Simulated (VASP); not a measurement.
A run of VASP 6.6.1 is set up as follows.

Contents of INCAR:

```
ALGO     = Normal         # electronic algorithm
EDIFF    = 1E-6           # SCF threshold, eV
ENCUT    = 520            # plane-wave cutoff, eV
GGA      = PE             # functional
ISIF     = 2              # what is computed and relaxed
ISMEAR   = -1             # smearing method
LASPH    = True           # aspherical terms in the spheres
LCHARG   = True           # write CHGCAR
LELF     = True           # ELF
LREAL    = False          # projectors in reciprocal space
LVHAR    = True         
LWAVE    = False          # write WAVECAR
NBANDS   = 17             # bands
NELM     = 80             # most SCF steps
PREC     = Accurate       # precision mode
SIGMA    = 0.02           # smearing width, eV
```

File KPOINTS:

```
k-points
0
Gamma
  8 8 8
```

The input POSCAR:

```
PbSe
1.0
    0.1685060226      3.1336601533      3.1336601533
    3.1336601533      0.1685060226      3.1336601533
    3.1336601533      3.1336601533      0.1685060226
Pb Se
1 1
Direct
    0.0000000000      0.0000000000      0.0000000000
    0.5000000000      0.5000000000      0.5000000000
```

Potentials or basis: VASP PAW PBE potentials, release 64 (Pb_d, Se).

Command:

```console
$ cat potpaw_PBE.64/Pb_d/POTCAR potpaw_PBE.64/Se/POTCAR > POTCAR
$ mpirun -np 1 vasp_std > vasp.out
```

Problem. What does it give for the band gap on the k mesh?

Solution. Zero (bands 10 and 11 overlap by 0.33 eV).

Problem. What does it give for the pressure?

Solution. 3.0 GPa.

Stress tensor (GPa, compression positive):
```
 3.01 -0.99 -0.99
-0.99  3.01 -0.99
-0.99 -0.99  3.01
```

Caveat: the cell differs from its parent crystal (epitaxial 111 strain -4.0%); the cell stands under pressure; semilocal functionals underestimate gaps, and a narrow one can read as zero; spin-orbit coupling is left out, which moves the levels of the heavy elements.

Run time: the PBE single point behind this (2 atoms in its input) took 50 s of wall time on one MPI rank of Intel Xeon Platinum 8488C (Sapphire Rapids). The host was shared with other jobs.
